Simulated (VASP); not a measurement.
Wanted: the native input for a VASP 6.6.1 run.

* Task: single point
* Functional: PBE
* Dispersion: D3(BJ)
* Potentials or basis: VASP PAW PBE potentials, release 64 (As)
* Cutoff: 400 eV
* k mesh: 12 × 12 × 1
* Occupations: gaussian, width 0.03 eV
* Spin: no spin polarisation
* Dipole correction: yes
* Further INCAR settings: ALGO = Normal; EDIFF = 1e-06; NBANDS = 12; NELMDL = -8

The structure of As lies in POSCAR:

```
As
1.0
    3.5708954835      0.0000000000      0.0000000000
   -1.7854477418      3.0924862030      0.0000000000
    0.0000000000      0.0000000000     26.6000000028
As
2
Direct
    0.3333333333      0.6666666667      0.2631908327
    0.6666666667      0.3333333333      0.3157565357
```

These files were run (other wordings do the same):

INCAR

```
PREC     = Accurate       # precision mode
ENCUT    = 400            # plane-wave cutoff, eV
EDIFF    = 1E-6           # SCF threshold, eV
ISMEAR   = 0              # smearing method
SIGMA    = 0.03           # smearing width, eV
LREAL    = False          # projectors in reciprocal space
LASPH    = True           # aspherical terms in the spheres
NELM     = 120            # most SCF steps
ALGO     = Normal         # electronic algorithm
ISIF     = 2              # what is computed and relaxed
LWAVE    = False          # write WAVECAR
LCHARG   = False          # write CHGCAR
LDIPOL   = True         
IDIPOL   = 3            
DIPOL    = 0.5 0.5 0.289
GGA      = PE             # functional
IVDW     = 12             # dispersion correction
NBANDS   = 12             # bands
GGA_COMPAT= False        
NELMDL   = -8
```

KPOINTS

```
Automatic mesh
0
Gamma
  12 12 1
```

Potentials or basis: VASP PAW PBE potentials, release 64 (As).

The run is started by

```console
$ cat potpaw_PBE.64/As/POTCAR > POTCAR
$ mpirun -np 1 vasp_std > vasp.out
```

Results of the run:

| Property | Result |
| --- | --- |
| Largest force | 0.090 eV/Å |
| Band gap on the k mesh | 1.55 eV (least direct gap 2.04 eV) |
| Dispersion energy per atom | -0.212 eV |

Wall time 38 s on 1 thread of Intel Xeon 8481C (shared host), peak memory 0.3 GiB.
